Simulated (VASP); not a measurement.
# Ni3Ge (Im-3m) in VASP: single point with PBE

Aim: the single point of Ni3Ge with PBE.

Program: VASP 6.6.1. These are calculated values, not measurements. Logs are shortened: lines on timing, memory, paths and dates and some standing lists are left out, and cuts for length are marked.

**1. The cell of the first run**

It takes space group Im-3m (No. 229, cubic). Conventional cell: a = 4.946 Å, b = 4.946 Å, c = 4.946 Å, α = 90.00°, β = 90.00°, γ = 90.00°. Ni (site symmetry 4/mmm) has 4 Ni at 2.47 Å and 2 Ge at 2.47 Å within 3.3 Å. Within 3.3 Å of Ge (site symmetry m-3m) lie 6 Ni at 2.47 Å.

**2. Single point, PBE, collinear spin, ferromagnetic start**

INCAR

```
SYSTEM = Ni3Ge
PREC = Accurate
ENCUT = 520
EDIFF = 1E-6
ISMEAR = 0
SIGMA = 0.1
LREAL = .False.
LASPH = .True.
NELM = 150
ALGO = Fast
ISIF = 2
LWAVE = .False.
LCHARG = .True.
ISPIN = 2
MAGMOM = 2 2 2 0
LORBIT = 11
LMAXMIX = 4
GGA = PE
LELF = .True.
LVHAR = .True.
NBANDS = 34
```

KPOINTS

```
regular mesh
0
Gamma
  6 6 6
  0 0 0
```

POSCAR

```
Ni3Ge
1.0
   -2.4730483400      2.4730483400      2.4730483400
    2.4730483400     -2.4730483400      2.4730483400
    2.4730483400      2.4730483400     -2.4730483400
Ni Ge
3 1
Direct
    0.0000000000      0.5000000000      0.5000000000
    0.5000000000      0.0000000000      0.5000000000
    0.5000000000      0.5000000000      0.0000000000
    0.0000000000      0.0000000000      0.0000000000
```

Potentials or basis: VASP PAW PBE potentials, release 64 (Ni, Ge_d).

Command:

```
cat potpaw_PBE.64/Ni/POTCAR potpaw_PBE.64/Ge_d/POTCAR > POTCAR
mpirun -np 1 vasp_std > vasp.out
```

OUTCAR:

```text
SYSTEM = Ni3Ge
   PREC = Accurate
   ENCUT = 520
   EDIFF = 1E-6
   ISMEAR = 0
   LREAL = .False.
   LASPH = .True.
   NELM = 150
   ISIF = 2
   ISPIN = 2
   LORBIT = 11
   GGA = PE

 ion  position               nearest neighbor table
   1  0.000  0.500  0.500-   2 2.47   3 2.47   4 2.47   4 2.47   3 2.47   2 2.47
   2  0.500  0.000  0.500-   1 2.47   3 2.47   4 2.47   3 2.47   4 2.47   1 2.47
   3  0.500  0.500  0.000-   1 2.47   2 2.47   4 2.47   2 2.47   1 2.47   4 2.47
   4  0.000  0.000  0.000-   1 2.47   2 2.47   3 2.47   1 2.47   2 2.47   3 2.47

  LATTYP: Found a body centered cubic cell.
 ALAT       =     4.9460966800

  Lattice vectors:

 A1 = (  -2.4730483400,   2.4730483400,   2.4730483400)
 A2 = (   2.4730483400,  -2.4730483400,   2.4730483400)
 A3 = (   2.4730483400,   2.4730483400,  -2.4730483400)

Analysis of symmetry for initial positions (statically):
=====================================================================
 Subroutine PRICEL returns:
 Original cell was already a primitive cell.

 Routine SETGRP: Setting up the symmetry group for a
 body centered cubic supercell.

 Subroutine GETGRP returns: Found 48 space group operations
 (whereof 48 operations were pure point group operations)
 out of a pool of 48 trial point group operations.

The static configuration has the point symmetry O_h .

Analysis of symmetry for dynamics (positions and initial velocities):
=====================================================================
 Subroutine PRICEL returns:
 Original cell was already a primitive cell.

 Routine SETGRP: Setting up the symmetry group for a
 body centered cubic supercell.

 Subroutine GETGRP returns: Found 48 space group operations
 (whereof 48 operations were pure point group operations)
 out of a pool of 48 trial point group operations.

The dynamic configuration has the point symmetry O_h .

Analysis of structural, dynamic, and magnetic symmetry:
=====================================================================
 Subroutine PRICEL returns:
 Original cell was already a primitive cell.

 Routine SETGRP: Setting up the symmetry group for a
 body centered cubic supercell.

 Subroutine GETGRP returns: Found 48 space group operations
 (whereof 48 operations were pure point group operations)
 out of a pool of 48 trial point group operations.

The overall configuration has the point symmetry O_h .

 Subroutine INISYM returns: Found 48 space group operations
 (whereof 48 operations are pure point group operations),
 and found     1 'primitive' translations

----------------------------------------------------------------------------------------

                                     Primitive cell

  volume of cell :      60.5003

  direct lattice vectors                    reciprocal lattice vectors
    -2.473048340  2.473048340  2.473048340     0.000000000  0.202179631  0.202179631
     2.473048340 -2.473048340  2.473048340     0.202179631  0.000000000  0.202179631
     2.473048340  2.473048340 -2.473048340     0.202179631  0.202179631  0.000000000

  length of vectors
     4.283445374  4.283445374  4.283445374     0.285925176  0.285925176  0.285925176

  position of ions in fractional coordinates (direct lattice)
     0.000000000  0.500000000  0.500000000
     0.500000000  0.000000000  0.500000000
     0.500000000  0.500000000  0.000000000
     0.000000000  0.000000000  0.000000000

  ion indices of the primitive-cell ions
   primitive index   ion index
                 1           1
                 2           2
                 3           3
                 4           4

----------------------------------------------------------------------------------------

 KPOINTS: regular mesh

Automatic generation of k-mesh.
 Grid dimensions read from file:
 generate k-points for:    6    6    6

 Generating k-lattice:

  Cartesian coordinates                     Fractional coordinates (reciprocal lattice)
     0.000000000  0.033696605  0.033696605     0.166666667  0.000000000  0.000000000
     0.033696605  0.000000000  0.033696605     0.000000000  0.166666667  0.000000000
     0.033696605  0.033696605  0.000000000     0.000000000  0.000000000  0.166666667

  Length of vectors
     0.047654196  0.047654196  0.047654196

  Shift w.r.t. Gamma in fractional coordinates (k-lattice)
     0.000000000  0.000000000  0.000000000

 Subroutine IBZKPT returns following result:
 ===========================================

 Found     16 irreducible k-points:

 Following reciprocal coordinates:
            Coordinates               Weight
  0.000000  0.000000  0.000000      1.000000
  0.166667  0.000000  0.000000     12.000000
  0.333333  0.000000  0.000000     12.000000
  0.500000  0.000000  0.000000      6.000000
  0.166667  0.166667  0.000000     24.000000
  0.333333  0.166667  0.000000     48.000000
[... 8 lines left out ...]
  0.500000  0.500000  0.333333     12.000000
  0.500000  0.500000  0.500000      1.000000
   k-points           NKPTS =     16   k-points in BZ     NKDIM =     16   number of bands    NBANDS=     34
   number of dos      NEDOS =    301   number of ions     NIONS =      4
   total plane-waves  NPLWV =  32768
   dimension x,y,z NGX =    32 NGY =   32 NGZ =   32
   dimension x,y,z NGXF=    64 NGYF=   64 NGZF=   64
   ions per type =               3   1
   NGX,Y,Z   is equivalent  to a cutoff of  12.42, 12.42, 12.42 a.u.
   NGXF,Y,Z  is equivalent  to a cutoff of  24.84, 24.84, 24.84 a.u.
 SYSTEM =  Ni3Ge
   PREC   = accura    normal or accurate (medium, high low for compatibility)
   ISTART =      0    job   : 0-new  1-cont  2-samecut
   ICHARG =      2    charge: 1-file 2-atom 10-const
   ISPIN  =      2    spin polarized calculation?
   LNONCOLLINEAR =      F non collinear calculations
   LSORBIT =      F    spin-orbit coupling
   LASPH  =      T    aspherical Exc in radial PAW
   ENCUT  =  520.0 eV  38.22 Ry    6.18 a.u.   7.96  7.96  7.96*2*pi/ulx,y,z
   NELM   =    150;   NELMIN=  2; NELMDL= -5     # of ELM steps
   EDIFF  = 0.1E-05   stopping-criterion for ELM
   LREAL  =      F    real-space projection
   EDIFFG = 0.1E-04   stopping-criterion for IOM
   NSW    =      0    number of steps for IOM
   IBRION =     -1    ionic relax: 0-MD 1-quasi-New 2-CG
   NFREE  =      0    steps in history (QN), initial steepest desc. (CG)
   ISIF   =      2    stress and relaxation
   ISYM   =      2    0-nonsym 1-usesym 2-fastsym
   POTIM  = 0.5000    time-step for ionic-motion
   TEBEG  =    0.0;   TEEND  =   0.0 temperature during run
   PSTRESS=    0.0 pullay stress
   NELECT =      44.0000    total number of electrons
   NUPDOWN=      -1.0000    fix difference up-down
   EMIN   =  10.00;   EMAX   =-10.00  energy-range for DOS
   EFERMI =   0.00;   METHOD = LEGACY
   ISMEAR =     0;   SIGMA  =   0.10  broadening in eV -4-tet -1-fermi 0-gaus
   EFERMI_NEDOS =   21; number of points for ismear=-14 and -15
   IALGO  =     68    algorithm
   IMIX   =      4    mixing-type and parameters
     AMIX     =   0.40;   BMIX     =  1.00
     AMIX_MAG =   1.60;   BMIX_MAG =  1.00
  volume/ion in A,a.u.               =      15.13       102.07
  Fermi-wavevector in a.u.,A,eV,Ry     =   1.472221  2.782095 29.489754  2.167436
  Thomas-Fermi vector in A             =   2.587262
   LORBIT       =     11    0 simple, 1 ext, 2 COOP (PROOUT), +10 PAW based schemes
   GGA     = PE    functional components
   LHFCALC =     F    Hartree Fock is set to
   AEXX    =    0.0000 exact exchange contribution
   IVDW    =     0    specifies the selected vdW correction
   LEPSILON=     F    determine dielectric tensor
   LRPA    =     F    only Hartree local field effects (RPA)
 spin polarized calculation
 RMM-DIIS sequential band-by-band and
 Gauss-broadening in eV      SIGMA  =   0.10
  energy-cutoff  :      520.00
  volume of cell :       60.50
 maximum number of plane-waves:      1662
   NGX = 15   NGY = 15   NGZ = 15

 number of electron      43.9999996 magnetization       0.1365540

 Free energy of the ion-electron system (eV)
  ---------------------------------------------------
  ext. energy  EPLUGINS =         0.00000000
  ---------------------------------------------------
  free energy    TOTEN  =       -19.37601344 eV

  energy without entropy =      -19.34531302  energy(sigma->0) =      -19.36066323

 E-fermi :   6.1484     XC(G=0): -11.5903

 val. band max:        6.1292344569   @ k =   0.1667   0.0000   0.0000
 cond. band min:       6.1562810230   @ k =   0.1667   0.0000   0.0000
 fundamental gap:      0.0270465661
 Fermi energy:         6.1484079780

 spin component 1

 k-point     1 :       0.0000    0.0000    0.0000
  band No.  band energies     occupation
      1     -18.1462      1.00000
      2     -18.1462      1.00000
      3     -18.1118      1.00000
      4     -18.1118      1.00000
      5     -18.1118      1.00000
      6      -3.9150      1.00000
[... 26 lines left out ...]
     33      14.8249      0.00000
     34      21.3484      0.00000

 k-point     2 :       0.1667    0.0000    0.0000
  band No.  band energies     occupation
      1     -18.1459      1.00000
      2     -18.1449      1.00000
      3     -18.1119      1.00000
      4     -18.1113      1.00000
      5     -18.1109      1.00000
      6      -3.6360      1.00000
[... 26 lines left out ...]
     33      17.0235      0.00000
     34      19.1562      0.00000
[... 479 lines left out ...]
     33      22.2007      0.00000
     34      22.4411      0.00000

 k-point    16 :       0.5000    0.5000    0.5000
  band No.  band energies     occupation
      1     -18.1481      1.00000
      2     -18.1481      1.00000
      3     -18.1088      1.00000
      4     -18.1088      1.00000
      5     -18.1088      1.00000
      6      -2.0641      1.00000
[... 26 lines left out ...]
     33      19.3087      0.00000
     34      20.9285      0.00000
 Fermi energy:         6.1484079780

 spin component 2

 k-point     1 :       0.0000    0.0000    0.0000
  band No.  band energies     occupation
      1     -18.1463      1.00000
      2     -18.1463      1.00000
      3     -18.1120      1.00000
      4     -18.1120      1.00000
      5     -18.1120      1.00000
      6      -3.9155      1.00000
[... 26 lines left out ...]
     33      14.8356      0.00000
     34      21.3518      0.00000

 k-point     2 :       0.1667    0.0000    0.0000
  band No.  band energies     occupation
      1     -18.1461      1.00000
      2     -18.1451      1.00000
      3     -18.1120      1.00000
      4     -18.1115      1.00000
      5     -18.1111      1.00000
      6      -3.6365      1.00000
[... 26 lines left out ...]
     33      17.0326      0.00000
     34      19.1607      0.00000
[... 479 lines left out ...]
     33      22.2012      0.00000
     34      22.2300      0.00000

 k-point    16 :       0.5000    0.5000    0.5000
  band No.  band energies     occupation
      1     -18.1482      1.00000
      2     -18.1482      1.00000
      3     -18.1090      1.00000
      4     -18.1090      1.00000
      5     -18.1090      1.00000
      6      -2.0624      1.00000
[... 26 lines left out ...]
     33      19.3146      0.00000
     34      20.9415      0.00000

------------------------ aborting loop because EDIFF is reached ----------------------------------------

  FORCE on cell =-STRESS in cart. coord.  units (eV):
  Direction    XX          YY          ZZ          XY          YZ          ZX
  --------------------------------------------------------------------------------------
  -------------------------------------------------------------------------------------
  Total       -4.4899751     -4.4899751     -4.4899751     -0.0000000      0.0000000      0.0000000
  in kB     -118.9040667   -118.9040667   -118.9040667     -0.0000000      0.0000000      0.0000000
  external PRESSURE =    -118.9040667 kB  Pullay stress =       0.0000000 kB

 VOLUME and BASIS-vectors are now :
 -----------------------------------------------------------------------------
  energy-cutoff  :      520.00
  volume of cell :       60.50
      direct lattice vectors                 reciprocal lattice vectors
    -2.473048340  2.473048340  2.473048340     0.000000000  0.202179631  0.202179631
     2.473048340 -2.473048340  2.473048340     0.202179631  0.000000000  0.202179631
     2.473048340  2.473048340 -2.473048340     0.202179631  0.202179631  0.000000000

 POSITION                                       TOTAL-FORCE (eV/Angst)
 -----------------------------------------------------------------------------------
      2.47305      0.00000      0.00000         0.000000      0.000000      0.000000
      0.00000      2.47305      0.00000        -0.000000     -0.000000     -0.000000
      0.00000      0.00000      2.47305        -0.000000      0.000000     -0.000000
      0.00000      0.00000      0.00000         0.000000     -0.000000      0.000000
 -----------------------------------------------------------------------------------
    total drift:                               -0.000000     -0.000000      0.000000

  FREE ENERGIE OF THE ION-ELECTRON SYSTEM (eV)
  ---------------------------------------------------
  free  energy   TOTEN  =       -19.3760134436 eV

  energy  without entropy=      -19.3453130189  energy(sigma->0) =      -19.36066323

 total charge

# of ion       s       p       d       tot
------------------------------------------
    1        0.443   0.301   8.395   9.139
    2        0.443   0.301   8.395   9.139
    3        0.443   0.301   8.395   9.139
    4        1.162   1.060  10.043  12.265
--------------------------------------------------
tot          2.492   1.962  35.228  39.682

 magnetization (x)

# of ion       s       p       d       tot
------------------------------------------
    1       -0.000   0.000   0.047   0.047
    2       -0.000   0.000   0.047   0.047
    3       -0.000   0.000   0.047   0.047
    4        0.000  -0.001  -0.000  -0.001
--------------------------------------------------
tot         -0.000  -0.001   0.141   0.139
```

Wall time 84 s (1 thread of AMD EPYC 7R13 (Zen 3), shared host); peak memory 0.2 GiB.

Results:

```
Free energy                                           : -19.3760 eV
Pressure                                              : -11.9 GPa
Net moment                                            : 0.14 μB per cell
Site moments                                          : Ni +0.05; Ge -0.00 μB
Valence electrons inside the program's atomic spheres : Ni 9.14; Ge 12.27
```

Levels at points of the mesh, in eV from the Fermi level:
Spin up:
| k point | band 20 | band 21 | band 22 | band 23 | band 24 | band 25 |
| --- | --- | --- | --- | --- | --- | --- |
| (0.00, 0.00, 0.00) | -0.09 | 0.45 | 0.45 | 0.45 | 0.73 | 2.95 |
| (0.50, 0.00, 0.00) | -0.48 | -0.30 | -0.21 | 0.81 | 1.17 | 2.66 |
| (0.50, 0.50, 0.50) | -0.79 | -0.10 | -0.10 | -0.10 | 0.70 | 2.12 |
Spin down:
```tsv
k point	band 18	band 19	band 20	band 21	band 22	band 23	band 24	band 25	band 26	band 27
(0.00, 0.00, 0.00)	-0.03	-0.03	-0.03	0.45	0.45	0.45	0.78	2.97	4.54	4.54
(0.50, 0.00, 0.00)	-0.80	-0.67	-0.44	-0.24	-0.16	0.83	1.19	2.69	3.17	7.04
(0.50, 0.50, 0.50)	-0.74	-0.74	-0.74	-0.04	-0.04	-0.04	0.74	2.16	2.16	7.42
```

Caveat: the starting moments collapsed, and a magnetic state may lie lower.
